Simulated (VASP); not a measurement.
# W (I4_1/amd) in VASP: relaxation of cell and atoms with PBE

Aim: the relaxation of cell and atoms of W with PBE.

Everything below comes from runs of VASP 6.6.1. Logs are shortened: lines on timing, memory, paths and dates and some standing lists are left out, and cuts for length are marked.

## 1. The cell of the first run

Symmetry: I4_1/amd, No. 141, tetragonal system. Conventional cell: a = 4.217 Å, b = 4.217 Å, c = 2.221 Å, α = 90.00°, β = 90.00°, γ = 90.00°. W (site symmetry -4m2) has 10 W at 2.18 to 2.69 Å within 2.9 Å.

## 2. Relaxation of cell and atoms, PBE, target pressure 430 GPa, at which the enthalpy is minimised

Input file INCAR:

```
SYSTEM = W
PREC = Accurate ; ENCUT = 600
EDIFF = 1E-7 ; ISMEAR = -1
SIGMA = 0.05 ; LREAL = .False.
LASPH = .True. ; NELM = 60
ALGO = Normal ; ISIF = 3
LWAVE = .False. ; LCHARG = .False.
GGA = PE ; IBRION = 2
NSW = 32 ; EDIFFG = -0.005
PSTRESS = 4300.0
```

Input file KPOINTS:

```
Automatic mesh
0
Gamma
  19 19 19
  0 0 0
```

Input file POSCAR:

```
W
1.0
   -2.1086117153      2.1086117153      1.1103853164
    2.1086117153     -2.1086117153      1.1103853164
    2.1086117153      2.1086117153     -1.1103853164
W
2
Direct
   -0.3750000000     -0.1250000000     -0.2500000000
    0.3750000000      0.1250000000      0.2500000000
```

Potentials or basis: VASP PAW PBE potentials, release 64 (W_sv).

The run is started by

```bash
> cat potpaw_PBE.64/W_sv/POTCAR > POTCAR
> mpirun -np 1 vasp_std > vasp.out
```

OUTCAR:

```text
SYSTEM = W
   PREC = Accurate
   ENCUT = 600
   EDIFF = 1E-7
   ISMEAR = -1
   LREAL = .False.
   LASPH = .True.
   NELM = 60
   ISIF = 3
   GGA = PE
   IBRION = 2
   NSW = 32
   EDIFFG = -0.005
   PSTRESS = 4300.0

 ion  position               nearest neighbor table
   1  0.625  0.875  0.750-   2 2.18   2 2.18   2 2.18   2 2.18   2 2.69   2 2.69   2 2.69   2 2.69
                             2 3.49   2 3.49
   2  0.375  0.125  0.250-   1 2.18   1 2.18   1 2.18   1 2.18   1 2.69   1 2.69   1 2.69   1 2.69
                             1 3.49   1 3.49

  LATTYP: Found a body centered tetragonal cell.
 ALAT       =     4.2172234306
 C/A-ratio  =     0.5265954411

  Lattice vectors:

 A1 = (  -2.1086117153,   2.1086117153,   1.1103853164)
 A2 = (   2.1086117153,  -2.1086117153,   1.1103853164)
 A3 = (   2.1086117153,   2.1086117153,  -1.1103853164)

Analysis of symmetry for initial positions (statically):
=====================================================================
 Subroutine PRICEL returns:
 Original cell was already a primitive cell.

 Routine SETGRP: Setting up the symmetry group for a
 body centered tetragonal supercell.

 Subroutine GETGRP returns: Found 16 space group operations
 (whereof  4 operations were pure point group operations)
 out of a pool of 16 trial point group operations.

The static configuration has the point symmetry C_2h.
 The point group associated with its full space group is D_4h.

Analysis of symmetry for dynamics (positions and initial velocities):
=====================================================================
 Subroutine PRICEL returns:
 Original cell was already a primitive cell.

 Routine SETGRP: Setting up the symmetry group for a
 body centered tetragonal supercell.

 Subroutine GETGRP returns: Found 16 space group operations
 (whereof  4 operations were pure point group operations)
 out of a pool of 16 trial point group operations.

The dynamic configuration has the point symmetry C_2h.
 The point group associated with its full space group is D_4h.

 Subroutine INISYM returns: Found 16 space group operations
 (whereof  4 operations are pure point group operations),
 and found     1 'primitive' translations

----------------------------------------------------------------------------------------

                                     Primitive cell

  volume of cell :      19.7482

[... 95 lines left out ...]
   ISYM   =      2    0-nonsym 1-usesym 2-fastsym
   POTIM  = 0.5000    time-step for ionic-motion
   TEBEG  =    0.0;   TEEND  =   0.0 temperature during run
   PSTRESS= 4300.0 pullay stress
   NELECT =      28.0000    total number of electrons
   NUPDOWN=      -1.0000    fix difference up-down
   EMIN   =  10.00;   EMAX   =-10.00  energy-range for DOS
   EFERMI =   0.00;   METHOD = LEGACY
   ISMEAR =    -1;   SIGMA  =   0.05  broadening in eV -4-tet -1-fermi 0-gaus
   EFERMI_NEDOS =   21; number of points for ismear=-14 and -15
   IALGO  =     38    algorithm
   IMIX   =      4    mixing-type and parameters
     AMIX     =   0.40;   BMIX     =  1.00
     AMIX_MAG =   1.60;   BMIX_MAG =  1.00
  volume/ion in A,a.u.               =       9.87        66.63
  Fermi-wavevector in a.u.,A,eV,Ry     =   1.839156  3.475501 46.021628  3.382494
  Thomas-Fermi vector in A             =   2.891766
   LORBIT       =      0    0 simple, 1 ext, 2 COOP (PROOUT), +10 PAW based schemes
   GGA     = PE    functional components
   LHFCALC =     F    Hartree Fock is set to
   AEXX    =    0.0000 exact exchange contribution
   IVDW    =     0    specifies the selected vdW correction
   LEPSILON=     F    determine dielectric tensor
   LRPA    =     F    only Hartree local field effects (RPA)
 conjugate gradient relaxation of ions
 non-spin polarized calculation
  energy-cutoff  :      600.00
  volume of cell :       19.75
 maximum number of plane-waves:       679
 NGX is ok and might be reduce to    28

--------------------------------------- Ionic step        1  -------------------------------------------

 number of electron      28.0000002 magnetization

 Free energy of the ion-electron system (eV)
  ---------------------------------------------------
  ext. energy  EPLUGINS =         0.00000000
  ---------------------------------------------------
  free energy    TOTEN  =       -10.43525562 eV

  energy without entropy =      -10.42679324  energy(sigma->0) =      -10.43102443

------------------------ aborting loop because EDIFF is reached ----------------------------------------

  FORCE on cell =-STRESS in cart. coord.  units (eV):
  Direction    XX          YY          ZZ          XY          YZ          ZX
  --------------------------------------------------------------------------------------
  -------------------------------------------------------------------------------------
  Total       55.5376562     55.5376562     55.6619526      0.0000000     -0.0000000      0.0000000
  in kB     4505.7926108   4505.7926108   4515.8768282      0.0000000     -0.0000000      0.0000000
  external PRESSURE =     209.1540166 kB  Pullay stress =    4300.0000000 kB
[... 291 lines left out ...]
--------------------------------------- Ionic step        9  -------------------------------------------

 number of electron      28.0000002 magnetization

 Free energy of the ion-electron system (eV)
  ---------------------------------------------------
  ext. energy  EPLUGINS =         0.00000000
  ---------------------------------------------------
  free energy    TOTEN  =       -11.10972354 eV

  energy without entropy =      -11.10099903  energy(sigma->0) =      -11.10536129

 E-fermi :  19.5692     XC(G=0): -16.3548

 val. band max:       19.5682690106   @ k =  -0.2105  -0.4737   0.1579
 cond. band min:      19.5693674758   @ k =   0.1579   0.1579   0.1053
 fundamental gap:      0.0010984653
 Fermi energy:        19.5692457672

 k-point     1 :       0.0000    0.0000    0.0000
  band No.  band energies     occupation
      1     -55.5012      2.00000
      2     -53.8592      2.00000
      3     -21.7352      2.00000
      4     -21.7352      2.00000
      5     -16.9746      2.00000
      6     -16.9746      2.00000
[... 481 lines left out ...]
      5     -19.2415      2.00000
      6     -18.7334      2.00000
[... 10 lines left out ...]
     17      23.0851      0.00000
     18      26.9690      0.00000

 [... further k-points ...]

------------------------ aborting loop because EDIFF is reached ----------------------------------------

  FORCE on cell =-STRESS in cart. coord.  units (eV):
  Direction    XX          YY          ZZ          XY          YZ          ZX
  --------------------------------------------------------------------------------------
  -------------------------------------------------------------------------------------
  Total       53.6608524     53.6608524     53.6604415      0.0000000     -0.0000000     -0.0000000
  in kB     4300.0947452   4300.0947452   4300.0618132      0.0000000     -0.0000000     -0.0000000
  external PRESSURE =       0.0837679 kB  Pullay stress =    4300.0000000 kB
[... 21 lines left out ...]
  energy  without entropy=      -11.1009990281  energy(sigma->0) =      -11.10536129

  enthalpy is  TOTEN    =        42.5499465781 eV   P V=       53.6596701202

 reached required accuracy - stopping structural energy minimisation
```

OSZICAR:

```text
N       E                     dE             d eps       ncg     rms          rms(c)
DAV:   1     0.310038463448E+03    0.31004E+03   -0.18918E+04 19856   0.220E+03
DAV:   2    -0.182510463620E+01   -0.31186E+03   -0.30622E+03 20912   0.575E+02
DAV:   3    -0.110189934203E+02   -0.91939E+01   -0.89783E+01 22518   0.954E+01
DAV:   4    -0.111105486952E+02   -0.91555E-01   -0.91007E-01 22306   0.876E+00
[... 84 lines left out ...]
DAV:   4    -0.111097330293E+02   -0.15440E-04   -0.31579E-05 20522   0.683E-02    0.110E-01
DAV:   5    -0.111097239423E+02    0.90870E-05   -0.24975E-05 21716   0.638E-02    0.566E-04
DAV:   6    -0.111097237843E+02    0.15802E-06   -0.52148E-07 20914   0.767E-03    0.993E-04
DAV:   7    -0.111097235677E+02    0.21660E-06   -0.46565E-09 10438   0.790E-04    0.130E-04
DAV:   8    -0.111097235421E+02    0.25613E-07   -0.62555E-10 10054   0.271E-04
   9 F= 0.42549947E+02 E0= 0.42554309E+02  d E =-.478884E-05
```

CONTCAR:

```text
W
   1.00000000000000
    -2.1168958315889173    2.1168958315889173    1.1154013311873718
     2.1168958315889173   -2.1168958315889173    1.1154013311873718
     2.1168958315889173    2.1168958315889173   -1.1154013311873718
  W
     2
Direct
     0.6250000000000000    0.8750000000000000    0.7500000000000000
     0.3750000000000000    0.1250000000000000    0.2500000000000000

  0.00000000E+00  0.00000000E+00  0.00000000E+00
  0.00000000E+00  0.00000000E+00  0.00000000E+00
```

Wall time 22 min (1 thread of Intel Xeon Platinum 8259CL at 2.50GHz (Skylake/Cascade Lake), shared host); peak memory 0.35 GiB.

Results:

| Item | Value |
| --- | --- |
| Free energy | -11.1097 eV |
| Relaxed volume | 10.00 Å³/atom |
| Relaxed cell | a = 3.195 Å, b = 3.195 Å, c = 3.195 Å, α = 97.00°, β = 97.00°, γ = 139.13° |
| Space group after relaxing (to 0.1 Å) | I4_1/amd (No. 141) |
| Energy change on relaxing (the run minimises the enthalpy) | -337.2 meV/atom |
| Ionic steps | 9 |
| Pressure after relaxing | 430.0 GPa |
| Band gap on the k mesh | zero (bands 14 and 15 overlap by 6.35 eV) |

The path:
```csv
step,energy change (eV),largest force (eV/Å),pressure (GPa),volume (Å³)
1,0.0000,0.0000,450.92,19.75
2,-7.7423,0.0000,212.25,23.67
3,-0.7449,0.0000,427.83,20.02
4,-0.6755,0.0000,429.97,19.99
5,-0.6623,0.0000,430.38,19.99
6,-0.6641,0.0000,430.34,19.99
7,-0.6628,0.0000,430.37,19.99
8,-0.7628,0.0000,427.27,20.03
9,-0.6745,0.0000,430.01,19.99
```

Final structure:
```
W
1.0
    -2.11690    2.11690    1.11540
     2.11690   -2.11690    1.11540
     2.11690    2.11690   -1.11540
W
2
Direct
  0.62500 0.87500 0.75000
  0.37500 0.12500 0.25000
```

Caveat: the cell is relaxed towards a set pressure, so the run minimises the enthalpy, not the energy; spin-orbit coupling is left out, which moves the levels of the heavy elements.
